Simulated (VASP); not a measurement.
# RbPd4N3 (F-43m) in VASP: single point with PBE

Aim: the single point of RbPd4N3 with PBE.

Program: VASP 6.6.1. These are calculated values, not measurements. Logs are shortened: lines on timing, memory, paths and dates and some standing lists are left out, and cuts for length are marked.

**1. The cell of the first run**

The structure is cubic, space group F-43m (No. 216). Conventional cell: a = 8.828 Å, b = 8.828 Å, c = 8.828 Å, α = 90.00°, β = 90.00°, γ = 90.00°. Within 4.8 Å of Rb (site symmetry -43m) lie 12 Pd at 3.66 Å and 14 N at 3.82 to 4.41 Å. Pd (site symmetry 3m) has 2 N at 1.91 Å within 2.5 Å. Within 2.5 Å of N (site symmetry -43m) lie 4 Pd at 1.91 Å. N (site symmetry -43m) has 4 Pd at 1.91 Å within 2.5 Å. N (site symmetry -43m) has 12 Pd at 3.66 Å and 4 Rb at 3.82 Å and 10 N at 3.82 to 4.41 Å within 4.8 Å.

The cell was generated, and may not be a known phase.

**2. Single point, PBE**

INCAR reads:

```
PREC = Accurate
ENCUT = 600
EDIFF = 1E-6
ISMEAR = 0
SIGMA = 0.15
LREAL = F
LASPH = T
NELM = 120
ALGO = Normal
ISIF = 2
LWAVE = F
LCHARG = F
GGA = PE
NBANDS = 42
GGA_COMPAT = F
```

KPOINTS reads:

```
regular mesh
0
Gamma
  3 3 3
```

POSCAR reads:

```
RbPd4N3
1.0
    0.0000000000      4.4138412367      4.4138412367
    4.4138412367      0.0000000000      4.4138412367
    4.4138412367      4.4138412367      0.0000000000
Rb Pd N
1 4 3
Direct
    0.0000000000      0.0000000000      0.0000000000
    0.3752180966      0.3752180966      0.3752180966
    0.3752180966      0.3752180966      0.8743457103
    0.3752180966      0.8743457103      0.3752180966
    0.8743457103      0.3752180966      0.3752180966
    0.5000000000      0.5000000000      0.5000000000
    0.2500000000      0.2500000000      0.2500000000
    0.7500000000      0.7500000000      0.7500000000
```

Potentials or basis: VASP PAW PBE potentials, release 64 (Rb_sv, Pd, N).

Launch:

```bash
cat potpaw_PBE.64/Rb_sv/POTCAR potpaw_PBE.64/Pd/POTCAR potpaw_PBE.64/N/POTCAR > POTCAR
mpirun -np 1 vasp_std > vasp.out
```

OUTCAR:

```text
PREC = Accurate
   ENCUT = 600
   EDIFF = 1E-6
   ISMEAR = 0
   LREAL = F
   LASPH = T
   NELM = 120
   ISIF = 2
   GGA = PE

 ion  position               nearest neighbor table
   1  0.000  0.000  0.000-   4 3.66   5 3.66   3 3.66   5 3.66   3 3.66   4 3.66   2 3.66   2 3.66
                             2 3.66   3 3.66   4 3.66   5 3.66
   2  0.375  0.375  0.375-   6 1.91   7 1.91   5 3.12   3 3.12   4 3.12   3 3.13   4 3.13   5 3.13
                             1 3.66   1 3.66   1 3.66
   3  0.375  0.375  0.874-   6 1.91   7 1.91   5 3.12   2 3.12   4 3.12   2 3.13   4 3.13   5 3.13
                             1 3.66   1 3.66   1 3.66
   4  0.375  0.874  0.375-   6 1.91   7 1.91   5 3.12   2 3.12   3 3.12   3 3.13   2 3.13   5 3.13
                             1 3.66   1 3.66   1 3.66
   5  0.874  0.375  0.375-   6 1.91   7 1.91   4 3.12   2 3.12   3 3.12   4 3.13   2 3.13   3 3.13
                             1 3.66   1 3.66   1 3.66
   6  0.500  0.500  0.500-   2 1.91   3 1.91   4 1.91   5 1.91
   7  0.250  0.250  0.250-   3 1.91   4 1.91   5 1.91   2 1.91
   8  0.750  0.750  0.750-

  LATTYP: Found a face centered cubic cell.
 ALAT       =     8.8276824734

  Lattice vectors:

 A1 = (   0.0000000000,   4.4138412367,   4.4138412367)
 A2 = (   4.4138412367,   0.0000000000,   4.4138412367)
 A3 = (   4.4138412367,   4.4138412367,   0.0000000000)

Analysis of symmetry for initial positions (statically):
=====================================================================
 Subroutine PRICEL returns:
 Original cell was already a primitive cell.

 Routine SETGRP: Setting up the symmetry group for a
 face centered cubic supercell.

 Subroutine GETGRP returns: Found 24 space group operations
 (whereof 24 operations were pure point group operations)
 out of a pool of 48 trial point group operations.

The static configuration has the point symmetry T_d .

Analysis of symmetry for dynamics (positions and initial velocities):
=====================================================================
 Subroutine PRICEL returns:
 Original cell was already a primitive cell.

 Routine SETGRP: Setting up the symmetry group for a
 face centered cubic supercell.

 Subroutine GETGRP returns: Found 24 space group operations
 (whereof 24 operations were pure point group operations)
 out of a pool of 48 trial point group operations.

The dynamic configuration has the point symmetry T_d .

 Subroutine INISYM returns: Found 24 space group operations
[... 87 lines left out ...]
   NELM   =    120;   NELMIN=  2; NELMDL= -5     # of ELM steps
   EDIFF  = 0.1E-05   stopping-criterion for ELM
   LREAL  =      F    real-space projection
[... 7 lines left out ...]
   TEBEG  =    0.0;   TEEND  =   0.0 temperature during run
   PSTRESS=    0.0 pullay stress
   NELECT =      64.0000    total number of electrons
   NUPDOWN=      -1.0000    fix difference up-down
   EMIN   =  10.00;   EMAX   =-10.00  energy-range for DOS
   EFERMI =   0.00;   METHOD = LEGACY
   ISMEAR =     0;   SIGMA  =   0.15  broadening in eV -4-tet -1-fermi 0-gaus
   EFERMI_NEDOS =   21; number of points for ismear=-14 and -15
   IALGO  =     38    algorithm
   IMIX   =      4    mixing-type and parameters
     AMIX     =   0.40;   BMIX     =  1.00
     AMIX_MAG =   1.60;   BMIX_MAG =  1.00
  volume/ion in A,a.u.               =      21.50       145.07
  Fermi-wavevector in a.u.,A,eV,Ry     =   1.177538  2.225223 18.865767  1.386595
  Thomas-Fermi vector in A             =   2.313882
   LORBIT       =      0    0 simple, 1 ext, 2 COOP (PROOUT), +10 PAW based schemes
   GGA     = PE    functional components
   LHFCALC =     F    Hartree Fock is set to
   AEXX    =    0.0000 exact exchange contribution
   IVDW    =     0    specifies the selected vdW correction
   LEPSILON=     F    determine dielectric tensor
   LRPA    =     F    only Hartree local field effects (RPA)
 non-spin polarized calculation
 Gauss-broadening in eV      SIGMA  =   0.15
  energy-cutoff  :      600.00
  volume of cell :      171.98
 maximum number of plane-waves:      5769
 NGX is ok and might be reduce to    50

 number of electron      64.0000002 magnetization

 Free energy of the ion-electron system (eV)
  ---------------------------------------------------
  ext. energy  EPLUGINS =         0.00000000
  ---------------------------------------------------
  free energy    TOTEN  =       -38.27967300 eV

  energy without entropy =      -38.15755669  energy(sigma->0) =      -38.21861485

 E-fermi :   2.6090     XC(G=0):  -9.3171

 val. band max:        2.6002388272   @ k =  -0.3333   0.3333   0.0000
 cond. band min:       2.6134626686   @ k =   0.3333   0.3333   0.0000
 fundamental gap:      0.0132238415
 Fermi energy:         2.6089901300

 k-point     1 :       0.0000    0.0000    0.0000
  band No.  band energies     occupation
      1     -23.6684      2.00000
      2     -13.7551      2.00000
      3     -11.7567      2.00000
      4      -8.7614      2.00000
      5      -7.8170      2.00000
      6      -7.8170      2.00000
[... 169 lines left out ...]
     41       8.2847      0.00000
     42       8.5730      0.00000

------------------------ aborting loop because EDIFF is reached ----------------------------------------

  FORCE on cell =-STRESS in cart. coord.  units (eV):
  Direction    XX          YY          ZZ          XY          YZ          ZX
  --------------------------------------------------------------------------------------
  -------------------------------------------------------------------------------------
  Total        0.0040149      0.0040149      0.0040149     -0.0000000      0.0000000     -0.0000000
  in kB        0.0374025      0.0374025      0.0374025     -0.0000000      0.0000000     -0.0000000
  external PRESSURE =       0.0374025 kB  Pullay stress =       0.0000000 kB

 VOLUME and BASIS-vectors are now :
 -----------------------------------------------------------------------------
  energy-cutoff  :      600.00
  volume of cell :      171.98
      direct lattice vectors                 reciprocal lattice vectors
     0.000000000  4.413841237  4.413841237    -0.113280015  0.113280015  0.113280015
     4.413841237  0.000000000  4.413841237     0.113280015 -0.113280015  0.113280015
     4.413841237  4.413841237  0.000000000     0.113280015  0.113280015 -0.113280015

 POSITION                                       TOTAL-FORCE (eV/Angst)
 -----------------------------------------------------------------------------------
      0.00000      0.00000      0.00000        -0.000000     -0.000000     -0.000000
      3.31231      3.31231      3.31231         0.000890      0.000890      0.000890
      5.51538      5.51538      3.31231        -0.000890     -0.000890      0.000890
      5.51538      3.31231      5.51538        -0.000890      0.000890     -0.000890
      3.31231      5.51538      5.51538         0.000890     -0.000890     -0.000890
      4.41384      4.41384      4.41384        -0.000000     -0.000000     -0.000000
      2.20692      2.20692      2.20692        -0.000000     -0.000000     -0.000000
      6.62076      6.62076      6.62076        -0.000000     -0.000000     -0.000000
 -----------------------------------------------------------------------------------
    total drift:                               -0.000000     -0.000000     -0.000000

  FREE ENERGIE OF THE ION-ELECTRON SYSTEM (eV)
  ---------------------------------------------------
  free  energy   TOTEN  =       -38.2796730016 eV

  energy  without entropy=      -38.1575566946  energy(sigma->0) =      -38.21861485
```

OSZICAR:

```text
N       E                     dE             d eps       ncg     rms          rms(c)
DAV:   1     0.448074494441E+03    0.44807E+03   -0.33331E+04   336   0.158E+03
DAV:   2    -0.701646550082E+01   -0.45509E+03   -0.43118E+03   378   0.326E+02
DAV:   3    -0.436775782873E+02   -0.36661E+02   -0.34376E+02   386   0.888E+01
[... 13 lines left out ...]
DAV:  17    -0.382797678751E+02    0.10605E-03   -0.82437E-04   376   0.857E-02    0.129E-01
DAV:  18    -0.382797356270E+02    0.32248E-04   -0.36781E-04   424   0.446E-02    0.106E-01
DAV:  19    -0.382796755239E+02    0.60103E-04   -0.49893E-05   410   0.197E-02    0.211E-02
DAV:  20    -0.382796729920E+02    0.25319E-05   -0.56136E-06   336   0.743E-03    0.262E-03
DAV:  21    -0.382796730016E+02   -0.95297E-08   -0.36473E-07   180   0.249E-03
   1 F= -.38279673E+02 E0= -.38218615E+02  d E =-.122116E+00
```

stdout:

```text
POSCAR found type information on POSCAR RbPdN
 POSCAR found :  3 types and       8 ions
 scaLAPACK will be used
 LDA part: xc-table for (Slater+PW92), standard interpolation
 POSCAR, INCAR and KPOINTS ok, starting setup
 FFT: planning ... GRIDC
 FFT: planning ... GRID_SOFT
 FFT: planning ... GRID
 WAVECAR not read
 entering main loop
```

It took 2.6 min on 1 thread of Intel Xeon (Emerald Rapids), shared host; peak memory 0.35 GiB.

What came out:

- Free energy: -38.2797 eV
- Pressure: 0.0 GPa
- Band gap on the k mesh: zero (bands 32 and 33 overlap by 0.12 eV)

Caveat: the k points lie up to 0.41 Å⁻¹ apart.
